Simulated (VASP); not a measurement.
# CdS (P6_3mc) in VASP: single point with PBE

Aim: the single point of CdS with PBE.

Everything below comes from runs of VASP 6.6.1. Logs are shortened: lines on timing, memory, paths and dates and some standing lists are left out, and cuts for length are marked.

### 1 The cell of the first run

It takes space group P6_3mc (No. 186, hexagonal). Conventional cell: a = 4.136 Å, b = 4.136 Å, c = 6.753 Å, α = 90.00°, β = 90.00°, γ = 120.00°. Within 3.3 Å of Cd (site symmetry 3m) lie 4 S at 2.53 to 2.54 Å. Within 3.3 Å of S (site symmetry 3m) lie 4 Cd at 2.53 to 2.54 Å.

### 2 Single point, PBE

The input, INCAR:

```
ALGO = Normal
EDIFF = 1E-6
ENCUT = 500
GGA = PE
GGA_COMPAT = False
ISIF = 2
ISMEAR = 0
LASPH = True
LCHARG = True
LELF = True
LREAL = False
LVHAR = True
LWAVE = False
NBANDS = 26
NELM = 120
PREC = Accurate
SIGMA = 0.05
```

The input, KPOINTS:

```
k-points
0
Gamma
  8 8 5
```

The input, POSCAR:

```
CdS
1.0
    4.1360000000      0.0000000000      0.0000000000
   -2.0680000000      3.5818810700      0.0000000000
    0.0000000000      0.0000000000      6.7532780000
Cd S
2 2
Direct
    0.3333333333      0.6666666667      0.0006541242
    0.6666666667      0.3333333333      0.5006541242
    0.3333333333      0.6666666667      0.3763458758
    0.6666666667      0.3333333333      0.8763458758
```

Potentials or basis: VASP PAW PBE potentials, release 64 (Cd, S).

Run with:

```bash
$ cat potpaw_PBE.64/Cd/POTCAR potpaw_PBE.64/S/POTCAR > POTCAR
$ mpirun -np 1 vasp_std > vasp.out
```

OUTCAR:

```text
EDIFF = 1E-6
   ENCUT = 500
   GGA = PE
   ISIF = 2
   ISMEAR = 0
   LASPH = True
   LREAL = False
   NELM = 120
   PREC = Accurate

 ion  position               nearest neighbor table
   1  0.333  0.667  0.001-   4 2.53   4 2.53   4 2.53   3 2.54
   2  0.667  0.333  0.501-   3 2.53   3 2.53   3 2.53   4 2.54
   3  0.333  0.667  0.376-   2 2.53   2 2.53   2 2.53   1 2.54
   4  0.667  0.333  0.876-   1 2.53   1 2.53   1 2.53   2 2.54

  LATTYP: Found a hexagonal cell.
 ALAT       =     4.1360000000
 C/A-ratio  =     1.6328041586

  Lattice vectors:

 A1 = (   4.1360000000,   0.0000000000,   0.0000000000)
 A2 = (  -2.0680000000,   3.5818810700,   0.0000000000)
 A3 = (   0.0000000000,   0.0000000000,   6.7532780000)

Analysis of symmetry for initial positions (statically):
=====================================================================
 Subroutine PRICEL returns:
 Original cell was already a primitive cell.

 Routine SETGRP: Setting up the symmetry group for a
 hexagonal supercell.

 Subroutine GETGRP returns: Found 12 space group operations
 (whereof  6 operations were pure point group operations)
 out of a pool of 24 trial point group operations.

The static configuration has the point symmetry C_3v.
 The point group associated with its full space group is C_6v.

Analysis of symmetry for dynamics (positions and initial velocities):
=====================================================================
 Subroutine PRICEL returns:
 Original cell was already a primitive cell.

 Routine SETGRP: Setting up the symmetry group for a
 hexagonal supercell.

 Subroutine GETGRP returns: Found 12 space group operations
 (whereof  6 operations were pure point group operations)
 out of a pool of 24 trial point group operations.

The dynamic configuration has the point symmetry C_3v.
 The point group associated with its full space group is C_6v.

 Subroutine INISYM returns: Found 12 space group operations
 (whereof  6 operations are pure point group operations),
 and found     1 'primitive' translations

----------------------------------------------------------------------------------------

                                     Primitive cell

  volume of cell :     100.0475

  direct lattice vectors                    reciprocal lattice vectors
     4.136000000  0.000000000  0.000000000     0.241779497  0.139591458  0.000000000
    -2.068000000  3.581881070  0.000000000     0.000000000  0.279182915  0.000000000
     0.000000000  0.000000000  6.753278000     0.000000000  0.000000000  0.148076238

  length of vectors
     4.136000000  4.136000000  6.753278000     0.279182915  0.279182915  0.148076238

  position of ions in fractional coordinates (direct lattice)
     0.333333333  0.666666667  0.000654124
     0.666666667  0.333333333  0.500654124
     0.333333333  0.666666667  0.376345876
     0.666666667  0.333333333  0.876345876

  ion indices of the primitive-cell ions
   primitive index   ion index
                 1           1
                 2           2
                 3           3
                 4           4

----------------------------------------------------------------------------------------

 KPOINTS: k-points

Automatic generation of k-mesh.
 Grid dimensions read from file:
 generate k-points for:    8    8    5

 Generating k-lattice:

  Cartesian coordinates                     Fractional coordinates (reciprocal lattice)
     0.030222437  0.017448932  0.000000000     0.125000000 -0.000000000  0.000000000
     0.000000000  0.034897864  0.000000000     0.000000000  0.125000000  0.000000000
     0.000000000  0.000000000  0.029615248     0.000000000  0.000000000  0.200000000

  Length of vectors
     0.034897864  0.034897864  0.029615248

  Shift w.r.t. Gamma in fractional coordinates (k-lattice)
     0.000000000  0.000000000  0.000000000

 Subroutine IBZKPT returns following result:
 ===========================================

 Found     30 irreducible k-points:

 Following reciprocal coordinates:
            Coordinates               Weight
  0.000000  0.000000  0.000000      1.000000
  0.125000  0.000000  0.000000      6.000000
  0.250000  0.000000  0.000000      6.000000
  0.375000  0.000000  0.000000      6.000000
  0.500000  0.000000  0.000000      3.000000
  0.125000  0.125000  0.000000      6.000000
[... 16 lines left out ...]
  0.250000  0.000000  0.400000     12.000000
  0.375000  0.000000  0.400000     12.000000
 [... further k-points ...]
   k-points           NKPTS =     30   k-points in BZ     NKDIM =     30   number of bands    NBANDS=     26
   number of dos      NEDOS =    301   number of ions     NIONS =      4
   total plane-waves  NPLWV =  45000
   dimension x,y,z NGX =    30 NGY =   30 NGZ =   50
   dimension x,y,z NGXF=    60 NGYF=   60 NGZF=  100
   ions per type =               2   2
   NGX,Y,Z   is equivalent  to a cutoff of  12.06, 12.06, 12.31 a.u.
   NGXF,Y,Z  is equivalent  to a cutoff of  24.12, 24.12, 24.62 a.u.
 SYSTEM =  unknown system
   PREC   = accura    normal or accurate (medium, high low for compatibility)
   ISTART =      0    job   : 0-new  1-cont  2-samecut
   ICHARG =      2    charge: 1-file 2-atom 10-const
   ISPIN  =      1    spin polarized calculation?
   LNONCOLLINEAR =      F non collinear calculations
   LSORBIT =      F    spin-orbit coupling
   LASPH  =      T    aspherical Exc in radial PAW
   ENCUT  =  500.0 eV  36.75 Ry    6.06 a.u.   7.54  7.54 12.31*2*pi/ulx,y,z
   NELM   =    120;   NELMIN=  2; NELMDL= -5     # of ELM steps
   EDIFF  = 0.1E-05   stopping-criterion for ELM
   LREAL  =      F    real-space projection
   EDIFFG = 0.1E-04   stopping-criterion for IOM
   NSW    =      0    number of steps for IOM
   IBRION =     -1    ionic relax: 0-MD 1-quasi-New 2-CG
   NFREE  =      0    steps in history (QN), initial steepest desc. (CG)
   ISIF   =      2    stress and relaxation
   ISYM   =      2    0-nonsym 1-usesym 2-fastsym
   POTIM  = 0.5000    time-step for ionic-motion
   TEBEG  =    0.0;   TEEND  =   0.0 temperature during run
   PSTRESS=    0.0 pullay stress
   NELECT =      36.0000    total number of electrons
   NUPDOWN=      -1.0000    fix difference up-down
   EMIN   =  10.00;   EMAX   =-10.00  energy-range for DOS
   EFERMI =   0.00;   METHOD = LEGACY
   ISMEAR =     0;   SIGMA  =   0.05  broadening in eV -4-tet -1-fermi 0-gaus
   EFERMI_NEDOS =   21; number of points for ismear=-14 and -15
   IALGO  =     38    algorithm
   IMIX   =      4    mixing-type and parameters
     AMIX     =   0.40;   BMIX     =  1.00
     AMIX_MAG =   1.60;   BMIX_MAG =  1.00
  volume/ion in A,a.u.               =      25.01       168.79
  Fermi-wavevector in a.u.,A,eV,Ry     =   1.164413  2.200421 18.447550  1.355857
  Thomas-Fermi vector in A             =   2.300951
   LORBIT       =      0    0 simple, 1 ext, 2 COOP (PROOUT), +10 PAW based schemes
   GGA     = PE    functional components
   LHFCALC =     F    Hartree Fock is set to
   AEXX    =    0.0000 exact exchange contribution
   IVDW    =     0    specifies the selected vdW correction
   LEPSILON=     F    determine dielectric tensor
   LRPA    =     F    only Hartree local field effects (RPA)
 non-spin polarized calculation
 Gauss-broadening in eV      SIGMA  =   0.05
  energy-cutoff  :      500.00
  volume of cell :      100.05
 maximum number of plane-waves:      2563
   NGX = 15   NGY = 15   NGZ = 25

 number of electron      35.9999979 magnetization

 Free energy of the ion-electron system (eV)
  ---------------------------------------------------
  ext. energy  EPLUGINS =         0.00000000
  ---------------------------------------------------
  free energy    TOTEN  =       -12.26154842 eV

  energy without entropy =      -12.26154842  energy(sigma->0) =      -12.26154842

 E-fermi :   1.4897     XC(G=0):  -9.1059

 val. band max:        1.2467755015   @ k =   0.0000   0.0000   0.0000
 cond. band min:       2.4493817807   @ k =   0.0000   0.0000   0.0000
 fundamental gap:      1.2026062792
 Fermi energy:         1.4896811604

 k-point     1 :       0.0000    0.0000    0.0000
  band No.  band energies     occupation
      1     -11.0808      2.00000
      2     -10.6582      2.00000
      3      -6.4381      2.00000
      4      -6.4287      2.00000
      5      -6.4287      2.00000
      6      -6.3454      2.00000
[... 18 lines left out ...]
     25       8.8389      0.00000
     26       8.9182      0.00000

 k-point     2 :       0.1250    0.0000    0.0000
  band No.  band energies     occupation
      1     -11.0263      2.00000
      2     -10.6341      2.00000
      3      -6.4201      2.00000
      4      -6.4065      2.00000
      5      -6.3880      2.00000
      6      -6.3195      2.00000
[... 18 lines left out ...]
     25       8.7939      0.00000
     26       9.1728      0.00000

 k-point     3 :       0.2500    0.0000    0.0000
  band No.  band energies     occupation
      1     -10.8892      2.00000
      2     -10.5806      2.00000
      3      -6.3759      2.00000
      4      -6.3601      2.00000
      5      -6.2799      2.00000
      6      -6.2380      2.00000
[... 18 lines left out ...]
     25       9.2493      0.00000
     26       9.7116      0.00000

 k-point     4 :       0.3750    0.0000    0.0000
  band No.  band energies     occupation
      1     -10.7384      2.00000
      2     -10.5400      2.00000
      3      -6.3448      2.00000
      4      -6.3274      2.00000
      5      -6.1876      2.00000
      6      -6.1636      2.00000
[... 18 lines left out ...]
     25       9.6342      0.00000
     26      10.4870      0.00000
[... 496 lines left out ...]
      1     -10.8869      2.00000
      2     -10.7649      2.00000
      3      -6.3819      2.00000
      4      -6.3794      2.00000
      5      -6.3564      2.00000
      6      -6.3510      2.00000
[... 18 lines left out ...]
     25       8.4802      0.00000
     26       8.5752      0.00000

 k-point    23 :       0.2500    0.0000    0.4000
  band No.  band energies     occupation
      1     -10.7762      2.00000
      2     -10.6803      2.00000
      3      -6.3401      2.00000
      4      -6.3197      2.00000
      5      -6.3064      2.00000
      6      -6.2819      2.00000
[... 18 lines left out ...]
     25       8.7995      0.00000
     26       9.3054      0.00000

 k-point    24 :       0.3750    0.0000    0.4000
  band No.  band energies     occupation
      1     -10.6616      2.00000
      2     -10.5999      2.00000
      3      -6.3256      2.00000
      4      -6.2777      2.00000
      5      -6.2690      2.00000
      6      -6.2175      2.00000
[... 18 lines left out ...]
     25       9.1345      0.00000
     26       9.9638      0.00000

 [... further k-points ...]

------------------------ aborting loop because EDIFF is reached ----------------------------------------

  FORCE on cell =-STRESS in cart. coord.  units (eV):
  Direction    XX          YY          ZZ          XY          YZ          ZX
  --------------------------------------------------------------------------------------
  -------------------------------------------------------------------------------------
  Total        1.6995707      1.6995707      1.6131934      0.0000000      0.0000000      0.0000000
  in kB       27.2172040     27.2172040     25.8339433      0.0000000      0.0000000      0.0000000
  external PRESSURE =      26.7561171 kB  Pullay stress =       0.0000000 kB

 VOLUME and BASIS-vectors are now :
 -----------------------------------------------------------------------------
  energy-cutoff  :      500.00
  volume of cell :      100.05
      direct lattice vectors                 reciprocal lattice vectors
     4.136000000  0.000000000  0.000000000     0.241779497  0.139591458  0.000000000
    -2.068000000  3.581881070  0.000000000     0.000000000  0.279182915  0.000000000
     0.000000000  0.000000000  6.753278000     0.000000000  0.000000000  0.148076238

 POSITION                                       TOTAL-FORCE (eV/Angst)
 -----------------------------------------------------------------------------------
     -0.00000      2.38792      0.00442         0.000000     -0.000000      0.001336
      2.06800      1.19396      3.38106         0.000000      0.000000      0.001336
     -0.00000      2.38792      2.54157         0.000000      0.000000     -0.001336
      2.06800      1.19396      5.91821        -0.000000      0.000000     -0.001336
 -----------------------------------------------------------------------------------
    total drift:                               -0.000000     -0.000000      0.000055

  FREE ENERGIE OF THE ION-ELECTRON SYSTEM (eV)
  ---------------------------------------------------
  free  energy   TOTEN  =       -12.2615484246 eV

  energy  without entropy=      -12.2615484246  energy(sigma->0) =      -12.26154842
```

It took 76 s on 1 thread of Intel Xeon (Emerald Rapids), shared host; peak memory 0.23 GiB.

What came out:

- Free energy: -12.2615 eV
- Pressure: 2.7 GPa
- Band gap on the k mesh: 1.20 eV
